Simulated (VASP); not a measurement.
# GaCuSe2 (I-42d) in VASP: single point with PBE

Aim: the single point of GaCuSe2 with PBE.

Everything below comes from runs of VASP 6.6.1. Logs are shortened: lines on timing, memory, paths and dates and some standing lists are left out, and cuts for length are marked.

**The experiment to reproduce.**

From “Growth and anisotropy of transport properties of CuGaSe2 single crystals”, 2018, pmc:6251020, for a bulk crystal of GaCuSe2: band gap 1.7 eV.

The results are compared with them further down.

## 1. The cell of the first run

It takes space group I-42d (No. 122, tetragonal). The conventional cell has a = 5.672 Å, b = 5.672 Å, c = 11.260 Å, α = 90.00°, β = 90.00°, γ = 90.00°. Within 3.3 Å of Ga (site symmetry -4) lie 4 Se at 2.47 Å. Cu (site symmetry -4) has 4 Se at 2.43 Å within 3.2 Å. Se (site symmetry 2) has 2 Cu at 2.43 Å and 2 Ga at 2.47 Å within 3.2 Å.

## 2. Single point, PBE

INCAR

```
SYSTEM = GaCuSe2
PREC = Accurate ; ENCUT = 600
EDIFF = 1E-6 ; ISMEAR = 0
SIGMA = 0.1 ; LREAL = .FALSE.
LASPH = .TRUE. ; NELM = 120
ALGO = Normal ; ISIF = 2
LWAVE = .FALSE. ; LCHARG = .TRUE.
GGA = PE ; LELF = .TRUE.
LVHAR = .TRUE. ; NBANDS = 46
GGA_COMPAT = .FALSE.
```

KPOINTS

```
Automatic mesh
0
G
  10 10 10
  0 0 0
```

POSCAR

```
GaCuSe2
1.0
   -2.8361552067      2.8361552067      5.6300606969
    2.8361552067     -2.8361552067      5.6300606969
    2.8361552067      2.8361552067     -5.6300606969
Ga Cu Se
2 2 4
Direct
    0.5000000000      0.5000000000      0.0000000000
    0.2500000000      0.7500000000      0.5000000000
    0.0000000000      0.0000000000      0.0000000000
    0.7500000000      0.2500000000      0.5000000000
    0.3750000000      0.3687771516      0.4937771516
    0.6312228484      0.1250000000      1.0062228484
    0.8750000000      0.8812228484      0.5062228484
    0.1187771516      0.6250000000     -0.0062228484
```

Potentials or basis: VASP PAW PBE potentials, release 64 (Ga_d, Cu, Se).

Started as:

```sh
> cat potpaw_PBE.64/Ga_d/POTCAR potpaw_PBE.64/Cu/POTCAR potpaw_PBE.64/Se/POTCAR > POTCAR
> mpirun -np 1 vasp_std > vasp.out
```

OUTCAR:

```text
SYSTEM = GaCuSe2
   PREC = Accurate
   ENCUT = 600
   EDIFF = 1E-6
   ISMEAR = 0
   LREAL = .FALSE.
   LASPH = .TRUE.
   NELM = 120
   ISIF = 2
   GGA = PE

 ion  position               nearest neighbor table
   1  0.500  0.500  0.000-   7 2.47   6 2.47   8 2.47   5 2.47
   2  0.250  0.750  0.500-   6 2.47   5 2.47   7 2.47   8 2.47
   3  0.000  0.000  0.000-   5 2.43   6 2.43   7 2.43   8 2.43
   4  0.750  0.250  0.500-   5 2.43   6 2.43   7 2.43   8 2.43
   5  0.375  0.369  0.494-   3 2.43   4 2.43   1 2.47   2 2.47
   6  0.631  0.125  0.006-   3 2.43   4 2.43   2 2.47   1 2.47
   7  0.875  0.881  0.506-   3 2.43   4 2.43   1 2.47   2 2.47
   8  0.119  0.625  0.994-   3 2.43   4 2.43   2 2.47   1 2.47

  LATTYP: Found a body centered tetragonal cell.
 ALAT       =     5.6723104134
 C/A-ratio  =     1.9851031719

  Lattice vectors:

 A1 = (  -2.8361552067,   2.8361552067,   5.6300606969)
 A2 = (   2.8361552067,  -2.8361552067,   5.6300606969)
 A3 = (   2.8361552067,   2.8361552067,  -5.6300606969)

Analysis of symmetry for initial positions (statically):
=====================================================================
 Subroutine PRICEL returns:
 Original cell was already a primitive cell.

 Routine SETGRP: Setting up the symmetry group for a
 body centered tetragonal supercell.

 Subroutine GETGRP returns: Found  8 space group operations
 (whereof  4 operations were pure point group operations)
 out of a pool of 16 trial point group operations.

The static configuration has the point symmetry S_4 .
 The point group associated with its full space group is D_2d.

Analysis of symmetry for dynamics (positions and initial velocities):
=====================================================================
 Subroutine PRICEL returns:
 Original cell was already a primitive cell.

 Routine SETGRP: Setting up the symmetry group for a
 body centered tetragonal supercell.

 Subroutine GETGRP returns: Found  8 space group operations
 (whereof  4 operations were pure point group operations)
 out of a pool of 16 trial point group operations.

The dynamic configuration has the point symmetry S_4 .
 The point group associated with its full space group is D_2d.

 Subroutine INISYM returns: Found  8 space group operations
 (whereof  4 operations are pure point group operations),
 and found     1 'primitive' translations

----------------------------------------------------------------------------------------

                                     Primitive cell

  volume of cell :     181.1478

  direct lattice vectors                    reciprocal lattice vectors
    -2.836155207  2.836155207  5.630060697     0.000000000  0.176295006  0.088808989
     2.836155207 -2.836155207  5.630060697     0.176295006  0.000000000  0.088808989
     2.836155207  2.836155207 -5.630060697     0.176295006  0.176295006  0.000000000

  length of vectors
     6.912679377  6.912679377  6.912679377     0.197400521  0.197400521  0.249318789

  position of ions in fractional coordinates (direct lattice)
     0.500000000  0.500000000  0.000000000
     0.250000000  0.750000000  0.500000000
     0.000000000  0.000000000  0.000000000
     0.750000000  0.250000000  0.500000000
     0.375000000  0.368777152  0.493777152
     0.631222848  0.125000000  0.006222848
     0.875000000  0.881222848  0.506222848
     0.118777152  0.625000000  0.993777152

  ion indices of the primitive-cell ions
   primitive index   ion index
                 1           1
                 2           2
                 3           3
                 4           4
                 5           5
                 6           6
                 7           7
                 8           8

----------------------------------------------------------------------------------------

 KPOINTS: Automatic mesh

Automatic generation of k-mesh.
 Grid dimensions read from file:
 generate k-points for:   10   10   10

 Generating k-lattice:

  Cartesian coordinates                     Fractional coordinates (reciprocal lattice)
     0.000000000  0.017629501  0.008880899     0.100000000 -0.000000000  0.000000000
     0.017629501  0.000000000  0.008880899    -0.000000000  0.100000000  0.000000000
     0.017629501  0.017629501  0.000000000     0.000000000  0.000000000  0.100000000

  Length of vectors
     0.019740052  0.019740052  0.024931879

  Shift w.r.t. Gamma in fractional coordinates (k-lattice)
     0.000000000  0.000000000  0.000000000

 Subroutine IBZKPT returns following result:
 ===========================================

 Found    102 irreducible k-points:

 Following reciprocal coordinates:
            Coordinates               Weight
  0.000000  0.000000  0.000000      1.000000
  0.100000  0.000000 -0.000000      8.000000
  0.200000  0.000000 -0.000000      8.000000
  0.300000  0.000000 -0.000000      8.000000
  0.400000  0.000000  0.000000      8.000000
  0.500000  0.000000 -0.000000      4.000000
[... 16 lines left out ...]
  0.300000  0.300000 -0.000000      8.000000
  0.400000  0.300000  0.000000     16.000000
 [... further k-points ...]
   k-points           NKPTS =    102   k-points in BZ     NKDIM =    102   number of bands    NBANDS=     46
   number of dos      NEDOS =    301   number of ions     NIONS =      8
   total plane-waves  NPLWV = 175616
   dimension x,y,z NGX =    56 NGY =   56 NGZ =   56
   dimension x,y,z NGXF=   112 NGYF=  112 NGZF=  112
   ions per type =               2   2   4
   NGX,Y,Z   is equivalent  to a cutoff of  13.47, 13.47, 13.47 a.u.
   NGXF,Y,Z  is equivalent  to a cutoff of  26.94, 26.94, 26.94 a.u.
 SYSTEM =  GaCuSe2
   PREC   = accura    normal or accurate (medium, high low for compatibility)
   ISTART =      0    job   : 0-new  1-cont  2-samecut
   ICHARG =      2    charge: 1-file 2-atom 10-const
   ISPIN  =      1    spin polarized calculation?
   LNONCOLLINEAR =      F non collinear calculations
   LSORBIT =      F    spin-orbit coupling
   LASPH  =      T    aspherical Exc in radial PAW
   ENCUT  =  600.0 eV  44.10 Ry    6.64 a.u.  13.81 13.81 13.81*2*pi/ulx,y,z
   NELM   =    120;   NELMIN=  2; NELMDL= -5     # of ELM steps
   EDIFF  = 0.1E-05   stopping-criterion for ELM
   LREAL  =      F    real-space projection
   EDIFFG = 0.1E-04   stopping-criterion for IOM
   NSW    =      0    number of steps for IOM
   IBRION =     -1    ionic relax: 0-MD 1-quasi-New 2-CG
   NFREE  =      0    steps in history (QN), initial steepest desc. (CG)
   ISIF   =      2    stress and relaxation
   ISYM   =      2    0-nonsym 1-usesym 2-fastsym
   POTIM  = 0.5000    time-step for ionic-motion
   TEBEG  =    0.0;   TEEND  =   0.0 temperature during run
   PSTRESS=    0.0 pullay stress
   NELECT =      72.0000    total number of electrons
   NUPDOWN=      -1.0000    fix difference up-down
   EMIN   =  10.00;   EMAX   =-10.00  energy-range for DOS
   EFERMI =   0.00;   METHOD = LEGACY
   ISMEAR =     0;   SIGMA  =   0.10  broadening in eV -4-tet -1-fermi 0-gaus
   EFERMI_NEDOS =   21; number of points for ismear=-14 and -15
   IALGO  =     38    algorithm
   IMIX   =      4    mixing-type and parameters
     AMIX     =   0.40;   BMIX     =  1.00
     AMIX_MAG =   1.60;   BMIX_MAG =  1.00
  volume/ion in A,a.u.               =      22.64       152.81
  Fermi-wavevector in a.u.,A,eV,Ry     =   1.203672  2.274609 19.712462  1.448825
  Thomas-Fermi vector in A             =   2.339418
   LORBIT       =      0    0 simple, 1 ext, 2 COOP (PROOUT), +10 PAW based schemes
   GGA     = PE    functional components
   LHFCALC =     F    Hartree Fock is set to
   AEXX    =    0.0000 exact exchange contribution
   IVDW    =     0    specifies the selected vdW correction
   LEPSILON=     F    determine dielectric tensor
   LRPA    =     F    only Hartree local field effects (RPA)
 non-spin polarized calculation
 Gauss-broadening in eV      SIGMA  =   0.10
  energy-cutoff  :      600.00
  volume of cell :      181.15
 maximum number of plane-waves:      6078
   NGX = 27   NGY = 27   NGZ = 27

 number of electron      71.9999978 magnetization

 Free energy of the ion-electron system (eV)
  ---------------------------------------------------
  ext. energy  EPLUGINS =         0.00000000
  ---------------------------------------------------
  free energy    TOTEN  =       -31.12949838 eV

  energy without entropy =      -31.12922855  energy(sigma->0) =      -31.12936346

 E-fermi :   3.7302     XC(G=0):  -9.4513

 val. band max:        3.6809864813   @ k =   0.0000   0.0000   0.0000
 cond. band min:       4.2491230102   @ k =  -0.1000  -0.1000   0.1000
 fundamental gap:      0.5681365289
 Fermi energy:         3.7301681779

 k-point     1 :       0.0000    0.0000    0.0000
  band No.  band energies     occupation
      1     -11.7988      2.00000
      2     -11.7966      2.00000
      3     -11.7966      2.00000
      4     -11.6749      2.00000
      5     -11.6619      2.00000
      6     -11.6619      2.00000
[... 38 lines left out ...]
     45       8.4328      0.00000
     46       8.6643      0.00000

 k-point     2 :       0.1000    0.0000   -0.0000
  band No.  band energies     occupation
      1     -11.7995      2.00000
      2     -11.7972      2.00000
      3     -11.7954      2.00000
      4     -11.6764      2.00000
      5     -11.6646      2.00000
      6     -11.6615      2.00000
[... 38 lines left out ...]
     45       8.5858      0.00000
     46       8.7848      0.00000

 k-point     3 :       0.2000    0.0000   -0.0000
  band No.  band energies     occupation
      1     -11.8024      2.00000
      2     -11.7986      2.00000
      3     -11.7912      2.00000
      4     -11.6826      2.00000
      5     -11.6691      2.00000
      6     -11.6605      2.00000
[... 1018 lines left out ...]
     45       8.9877      0.00000
     46       9.6692      0.00000

 k-point    24 :       0.4000    0.3000    0.0000
  band No.  band energies     occupation
      1     -11.8113      2.00000
      2     -11.8073      2.00000
      3     -11.7592      2.00000
      4     -11.7262      2.00000
      5     -11.6695      2.00000
      6     -11.6646      2.00000
[... 38 lines left out ...]
     45       9.0115      0.00000
     46       9.6500      0.00000

 [... further k-points ...]
[... 5 lines left out ...]
  --------------------------------------------------------------------------------------
  -------------------------------------------------------------------------------------
  Total        0.2096885      0.2096885      0.2128218      0.0000000     -0.0000000      0.0000000
  in kB        1.8546079      1.8546079      1.8823210      0.0000000     -0.0000000      0.0000000
  external PRESSURE =       1.8638456 kB  Pullay stress =       0.0000000 kB

 VOLUME and BASIS-vectors are now :
 -----------------------------------------------------------------------------
  energy-cutoff  :      600.00
  volume of cell :      181.15
      direct lattice vectors                 reciprocal lattice vectors
    -2.836155207  2.836155207  5.630060697     0.000000000  0.176295006  0.088808989
     2.836155207 -2.836155207  5.630060697     0.176295006  0.000000000  0.088808989
     2.836155207  2.836155207 -5.630060697     0.176295006  0.176295006  0.000000000

 POSITION                                       TOTAL-FORCE (eV/Angst)
 -----------------------------------------------------------------------------------
      0.00000      0.00000      5.63006         0.000000     -0.000000     -0.000000
      2.83616     -0.00000      2.81503         0.000000      0.000000      0.000000
      0.00000      0.00000      0.00000        -0.000000      0.000000      0.000000
     -0.00000      2.83616      2.81503         0.000000     -0.000000      0.000000
      1.38278      1.41808      1.40752         0.013364     -0.000000     -0.000000
     -1.41808      1.45338      4.22255         0.000000     -0.013364      0.000000
      1.45338      1.41808      7.03758        -0.013364      0.000000      0.000000
      4.25423      1.38278     -1.40752        -0.000000      0.013364     -0.000000
 -----------------------------------------------------------------------------------
    total drift:                               -0.000001     -0.000001     -0.000001

  FREE ENERGIE OF THE ION-ELECTRON SYSTEM (eV)
  ---------------------------------------------------
  free  energy   TOTEN  =       -31.1294983770 eV

  energy  without entropy=      -31.1292285513  energy(sigma->0) =      -31.12936346
```

Run time: 65 min. Hardware: 1 thread of Intel Xeon 8259CL, shared host; peak memory 1.1 GiB.

Results:

| Item | Value |
| --- | --- |
| Free energy | -31.1295 eV |
| Pressure | 0.2 GPa |
| Largest force | 0.013 eV/Å |
| Band gap on the k mesh | 0.01 eV |

Forces on the atoms (eV/Å):
```
Ga   0.000  0.000  0.000
Ga   0.000  0.000  0.000
Cu   0.000  0.000  0.000
Cu   0.000  0.000  0.000
Se   0.013  0.000  0.000
Se   0.000 -0.013  0.000
Se  -0.013  0.000  0.000
Se   0.000  0.013  0.000
```

Levels at points of the mesh, in eV from the valence-band top:
```tsv
k point	band 33	band 34	band 35	band 36	band 37	band 38	band 39	band 40
(0.00, 0.00, 0.00)	-1.51	-0.09	-0.09	0.00	0.01	1.98	2.10	3.91
(0.50, 0.00, 0.00)	-1.29	-1.16	-1.09	-0.54	1.97	2.36	3.16	4.00
(0.50, 0.50, 0.00)	-0.80	-0.80	-0.47	-0.47	0.98	0.98	3.30	3.30
(0.50, 0.50, 0.50)	-1.16	-1.16	-0.87	-0.87	1.69	1.69	1.97	1.97
```

Caveat: the smearing spreads over this small gap; semilocal functionals underestimate gaps, and a narrow one can read as zero.

## 3. How close it comes

Step 2. A measured gap of GaCuSe2 is 1.7 eV (“Growth and anisotropy of transport properties of CuGaSe2 single crystals”, 2018, pmc:6251020); the calculated 0.01 eV misses it by -1.69 eV. So large a miss can be the level of theory's own, or it may mean another phase, state or a wrong row. 2 values of this kind are on record in papers (1.7 to 1.72 eV); this one was drawn at random among those near their median. Spin-orbit coupling on Ga, Se is left out. The value is that of PBE, without temperature or zero-point motion. Semilocal functionals fall short of measured gaps as a rule.

The gap in the log of VASP goes by the Fermi energy; the results here count the filled bands.